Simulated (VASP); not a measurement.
# RaTe (Pm-3m) in VASP: notebook

RaTe is run at these levels: PBE, r2SCAN; tasks: single point.

Program: VASP 6.6.1. These are calculated values, not measurements. Logs are shortened: lines on timing, memory, paths and dates and some standing lists are left out, and cuts for length are marked.

### Step 1. The cell of the first run

Symmetry: Pm-3m, No. 221, cubic system. Conventional cell: a = 4.490 Å, b = 4.490 Å, c = 4.490 Å, α = 90.00°, β = 90.00°, γ = 90.00°. Within 5.1 Å of Ra (site symmetry m-3m) lie 8 Te at 3.89 Å and 6 Ra at 4.49 Å. Te (site symmetry m-3m) has 8 Ra at 3.89 Å and 6 Te at 4.49 Å within 5.1 Å.

### Step 2. Single point, PBE

File INCAR:

```
SYSTEM = RaTe
PREC = Accurate
ENCUT = 520
EDIFF = 1E-7
ISMEAR = 0
SIGMA = 0.05
LREAL = .FALSE.
LASPH = .TRUE.
NELM = 100
ALGO = Normal
ISIF = 2
LWAVE = .FALSE.
LCHARG = .TRUE.
GGA = PE
LELF = .TRUE.
LVHAR = .TRUE.
NBANDS = 15
```

File KPOINTS:

```
regular mesh
0
G
  4 4 4
  0 0 0
```

File POSCAR:

```
RaTe
1.0
    4.4901741161      0.0000000000      0.0000000000
    0.0000000000      4.4901741161      0.0000000000
    0.0000000000      0.0000000000      4.4901741161
Ra Te
1 1
Direct
    0.0000000000      0.0000000000      0.0000000000
    0.5000000000      0.5000000000      0.5000000000
```

Potentials or basis: VASP PAW PBE potentials, release 64 (Ra_sv, Te).

The run is started by

```
$ cat potpaw_PBE.64/Ra_sv/POTCAR potpaw_PBE.64/Te/POTCAR > POTCAR
$ mpirun -np 1 vasp_std > vasp.out
```

OUTCAR:

```text
SYSTEM = RaTe
   PREC = Accurate
   ENCUT = 520
   EDIFF = 1E-7
   ISMEAR = 0
   LREAL = .FALSE.
   LASPH = .TRUE.
   NELM = 100
   ISIF = 2
   GGA = PE

 ion  position               nearest neighbor table
   1  0.000  0.000  0.000-
   2  0.500  0.500  0.500-

  LATTYP: Found a simple cubic cell.
 ALAT       =     4.4901741161

  Lattice vectors:

 A1 = (   4.4901741161,   0.0000000000,   0.0000000000)
 A2 = (   0.0000000000,   4.4901741161,   0.0000000000)
 A3 = (   0.0000000000,   0.0000000000,   4.4901741161)

Analysis of symmetry for initial positions (statically):
=====================================================================
 Subroutine PRICEL returns:
 Original cell was already a primitive cell.

 Routine SETGRP: Setting up the symmetry group for a
 simple cubic supercell.

 Subroutine GETGRP returns: Found 48 space group operations
 (whereof 48 operations were pure point group operations)
 out of a pool of 48 trial point group operations.

The static configuration has the point symmetry O_h .

Analysis of symmetry for dynamics (positions and initial velocities):
=====================================================================
 Subroutine PRICEL returns:
 Original cell was already a primitive cell.

 Routine SETGRP: Setting up the symmetry group for a
 simple cubic supercell.

 Subroutine GETGRP returns: Found 48 space group operations
 (whereof 48 operations were pure point group operations)
 out of a pool of 48 trial point group operations.

The dynamic configuration has the point symmetry O_h .

 Subroutine INISYM returns: Found 48 space group operations
 (whereof 48 operations are pure point group operations),
 and found     1 'primitive' translations

----------------------------------------------------------------------------------------

                                     Primitive cell

  volume of cell :      90.5294

  direct lattice vectors                    reciprocal lattice vectors
     4.490174116  0.000000000  0.000000000     0.222708513  0.000000000  0.000000000
     0.000000000  4.490174116  0.000000000     0.000000000  0.222708513  0.000000000
     0.000000000  0.000000000  4.490174116     0.000000000  0.000000000  0.222708513

  length of vectors
     4.490174116  4.490174116  4.490174116     0.222708513  0.222708513  0.222708513

  position of ions in fractional coordinates (direct lattice)
     0.000000000  0.000000000  0.000000000
     0.500000000  0.500000000  0.500000000

  ion indices of the primitive-cell ions
   primitive index   ion index
                 1           1
                 2           2

----------------------------------------------------------------------------------------

 KPOINTS: regular mesh

Automatic generation of k-mesh.
 Grid dimensions read from file:
 generate k-points for:    4    4    4

 Generating k-lattice:

  Cartesian coordinates                     Fractional coordinates (reciprocal lattice)
     0.055677128  0.000000000  0.000000000     0.250000000  0.000000000  0.000000000
     0.000000000  0.055677128  0.000000000     0.000000000  0.250000000  0.000000000
     0.000000000  0.000000000  0.055677128     0.000000000  0.000000000  0.250000000

  Length of vectors
     0.055677128  0.055677128  0.055677128

  Shift w.r.t. Gamma in fractional coordinates (k-lattice)
     0.000000000  0.000000000  0.000000000

 Subroutine IBZKPT returns following result:
 ===========================================

 Found     10 irreducible k-points:

 Following reciprocal coordinates:
            Coordinates               Weight
  0.000000  0.000000  0.000000      1.000000
  0.250000  0.000000  0.000000      6.000000
  0.500000  0.000000  0.000000      3.000000
  0.250000  0.250000  0.000000     12.000000
  0.500000  0.250000  0.000000     12.000000
  0.500000  0.500000  0.000000      3.000000
  0.250000  0.250000  0.250000      8.000000
  0.500000  0.250000  0.250000     12.000000
  0.500000  0.500000  0.250000      6.000000
  0.500000  0.500000  0.500000      1.000000
   k-points           NKPTS =     10   k-points in BZ     NKDIM =     10   number of bands    NBANDS=     15
   number of dos      NEDOS =    301   number of ions     NIONS =      2
   total plane-waves  NPLWV =  46656
   dimension x,y,z NGX =    36 NGY =   36 NGZ =   36
   dimension x,y,z NGXF=    72 NGYF=   72 NGZF=   72
   ions per type =               1   1
   NGX,Y,Z   is equivalent  to a cutoff of  13.33, 13.33, 13.33 a.u.
   NGXF,Y,Z  is equivalent  to a cutoff of  26.66, 26.66, 26.66 a.u.
 SYSTEM =  RaTe
   PREC   = accura    normal or accurate (medium, high low for compatibility)
   ISTART =      0    job   : 0-new  1-cont  2-samecut
   ICHARG =      2    charge: 1-file 2-atom 10-const
   ISPIN  =      1    spin polarized calculation?
   LNONCOLLINEAR =      F non collinear calculations
   LSORBIT =      F    spin-orbit coupling
   LASPH  =      T    aspherical Exc in radial PAW
   ENCUT  =  520.0 eV  38.22 Ry    6.18 a.u.   8.35  8.35  8.35*2*pi/ulx,y,z
   NELM   =    100;   NELMIN=  2; NELMDL= -5     # of ELM steps
   EDIFF  = 0.1E-06   stopping-criterion for ELM
   LREAL  =      F    real-space projection
   EDIFFG = 0.1E-05   stopping-criterion for IOM
   NSW    =      0    number of steps for IOM
   IBRION =     -1    ionic relax: 0-MD 1-quasi-New 2-CG
   NFREE  =      0    steps in history (QN), initial steepest desc. (CG)
   ISIF   =      2    stress and relaxation
   ISYM   =      2    0-nonsym 1-usesym 2-fastsym
   POTIM  = 0.5000    time-step for ionic-motion
   TEBEG  =    0.0;   TEEND  =   0.0 temperature during run
   PSTRESS=    0.0 pullay stress
   NELECT =      16.0000    total number of electrons
   NUPDOWN=      -1.0000    fix difference up-down
   EMIN   =  10.00;   EMAX   =-10.00  energy-range for DOS
[... 5 lines left out ...]
     AMIX     =   0.40;   BMIX     =  1.00
     AMIX_MAG =   1.60;   BMIX_MAG =  1.00
  volume/ion in A,a.u.               =      45.26       305.46
  Fermi-wavevector in a.u.,A,eV,Ry     =   0.918724  1.736136 11.484044  0.844053
  Thomas-Fermi vector in A             =   2.043838
   LORBIT       =      0    0 simple, 1 ext, 2 COOP (PROOUT), +10 PAW based schemes
   GGA     = PE    functional components
   LHFCALC =     F    Hartree Fock is set to
   AEXX    =    0.0000 exact exchange contribution
   IVDW    =     0    specifies the selected vdW correction
   LEPSILON=     F    determine dielectric tensor
   LRPA    =     F    only Hartree local field effects (RPA)
 non-spin polarized calculation
 Gauss-broadening in eV      SIGMA  =   0.05
  energy-cutoff  :      520.00
  volume of cell :       90.53
 maximum number of plane-waves:      2469
 NGX is ok and might be reduce to    36
   NGX = 17   NGY = 17   NGZ = 17

 number of electron      15.9999999 magnetization

 Free energy of the ion-electron system (eV)
  ---------------------------------------------------
  ext. energy  EPLUGINS =         0.00000000
  ---------------------------------------------------
  free energy    TOTEN  =        -7.48349368 eV

  energy without entropy =       -7.48349368  energy(sigma->0) =       -7.48349368

 E-fermi :   3.9542     XC(G=0):  -8.4632

 val. band max:        3.6240453651   @ k =   0.5000   0.5000   0.0000
 cond. band min:       4.7779791678   @ k =   0.5000   0.5000   0.0000
 fundamental gap:      1.1539338028
 Fermi energy:         3.9541966377

 k-point     1 :       0.0000    0.0000    0.0000
  band No.  band energies     occupation
      1     -26.3743      2.00000
      2      -7.9328      2.00000
      3      -7.9328      2.00000
      4      -7.9328      2.00000
      5      -6.2032      2.00000
      6       3.3954      2.00000
      7       3.3954      2.00000
      8       3.3954      2.00000
      9       5.0074      0.00000
     10       5.0074      0.00000
     11       5.0605      0.00000
     12       8.8715      0.00000
     13       8.8715      0.00000
     14       8.8715      0.00000
     15      11.0128      0.00000

 k-point     2 :       0.2500    0.0000    0.0000
  band No.  band energies     occupation
      1     -26.3683      2.00000
      2      -8.2515      2.00000
      3      -7.9086      2.00000
      4      -7.9086      2.00000
      5      -5.8560      2.00000
      6       1.6934      2.00000
      7       3.2304      2.00000
      8       3.2304      2.00000
      9       5.3192      0.00000
     10       6.2019      0.00000
     11       7.0911      0.00000
     12       8.8468      0.00000
     13       8.8468      0.00000
     14       9.0826      0.00000
     15       9.2049      0.00000

 k-point     3 :       0.5000    0.0000    0.0000
  band No.  band energies     occupation
      1     -26.3623      2.00000
      2      -8.5055      2.00000
      3      -7.8842      2.00000
      4      -7.8842      2.00000
      5      -5.5462      2.00000
      6       0.7450      2.00000
      7       3.0630      2.00000
      8       3.0630      2.00000
      9       5.7974      0.00000
     10       8.0207      0.00000
     11       8.3932      0.00000
     12       8.5635      0.00000
     13       9.3734      0.00000
     14       9.4874      0.00000
     15       9.4874      0.00000
[... 91 lines left out ...]
 k-point     9 :       0.5000    0.5000    0.2500
  band No.  band energies     occupation
      1     -26.3451      2.00000
      2      -8.2400      2.00000
      3      -8.2400      2.00000
      4      -8.0302      2.00000
      5      -5.6669      2.00000
      6       1.7193      2.00000
      7       1.7193      2.00000
      8       2.2312      2.00000
      9       6.0612      0.00000
     10       7.7122      0.00000
     11       7.7122      0.00000
     12       8.4199      0.00000
     13      10.5114      0.00000
     14      10.5114      0.00000
     15      10.5799      0.00000

 k-point    10 :       0.5000    0.5000    0.5000
  band No.  band energies     occupation
      1     -26.3395      2.00000
      2      -8.2017      2.00000
      3      -8.2017      2.00000
      4      -8.2017      2.00000
      5      -5.5405      2.00000
      6       1.3786      2.00000
      7       1.3786      2.00000
      8       1.3786      2.00000
      9       8.5138      0.00000
     10       8.5138      0.00000
     11       8.5138      0.00000
     12      10.0969      0.00000
     13      10.0969      0.00000
     14      10.0969      0.00000
     15      10.7359      0.00000

------------------------ aborting loop because EDIFF is reached ----------------------------------------

  FORCE on cell =-STRESS in cart. coord.  units (eV):
  Direction    XX          YY          ZZ          XY          YZ          ZX
  --------------------------------------------------------------------------------------
  -------------------------------------------------------------------------------------
  Total       -1.2785681     -1.2785681     -1.2785681     -0.0000000     -0.0000000     -0.0000000
  in kB      -22.6279333    -22.6279333    -22.6279333     -0.0000000     -0.0000000     -0.0000000
  external PRESSURE =     -22.6279333 kB  Pullay stress =       0.0000000 kB

 VOLUME and BASIS-vectors are now :
 -----------------------------------------------------------------------------
  energy-cutoff  :      520.00
  volume of cell :       90.53
      direct lattice vectors                 reciprocal lattice vectors
     4.490174116  0.000000000  0.000000000     0.222708513  0.000000000  0.000000000
     0.000000000  4.490174116  0.000000000     0.000000000  0.222708513  0.000000000
     0.000000000  0.000000000  4.490174116     0.000000000  0.000000000  0.222708513

 POSITION                                       TOTAL-FORCE (eV/Angst)
 -----------------------------------------------------------------------------------
      0.00000      0.00000      0.00000         0.000000      0.000000      0.000000
      2.24509      2.24509      2.24509         0.000000      0.000000      0.000000
 -----------------------------------------------------------------------------------
    total drift:                               -0.000000      0.000000      0.000000

  FREE ENERGIE OF THE ION-ELECTRON SYSTEM (eV)
  ---------------------------------------------------
  free  energy   TOTEN  =        -7.4834936750 eV

  energy  without entropy=       -7.4834936750  energy(sigma->0) =       -7.48349368
```

It took 28 s on 1 thread of Intel Xeon Platinum 8488C (Sapphire Rapids), shared host; peak memory 0.21 GiB.

Results:

| Property | Result |
| --- | --- |
| Free energy | -7.4835 eV |
| Pressure | -2.3 GPa |
| Band gap on the k mesh | 1.15 eV |

Levels at points of the mesh, in eV from the valence-band top:
```
           k point  band 5  band 6  band 7  band 8  band 9  band 10  band 11  band 12
(0.00, 0.00, 0.00)   -9.83   -0.23   -0.23   -0.23    1.38     1.38     1.44     5.25
(0.50, 0.00, 0.00)   -9.17   -2.88   -0.56   -0.56    2.17     4.40     4.77     4.94
(0.50, 0.50, 0.00)   -9.41   -1.51   -1.51    0.00    1.15     2.78     3.51     3.51
(0.50, 0.50, 0.50)   -9.16   -2.25   -2.25   -2.25    4.89     4.89     4.89     6.47
```

Caveat: spin-orbit coupling is left out, which moves the levels of the heavy elements.

(Part 1 of 2 ends here.)
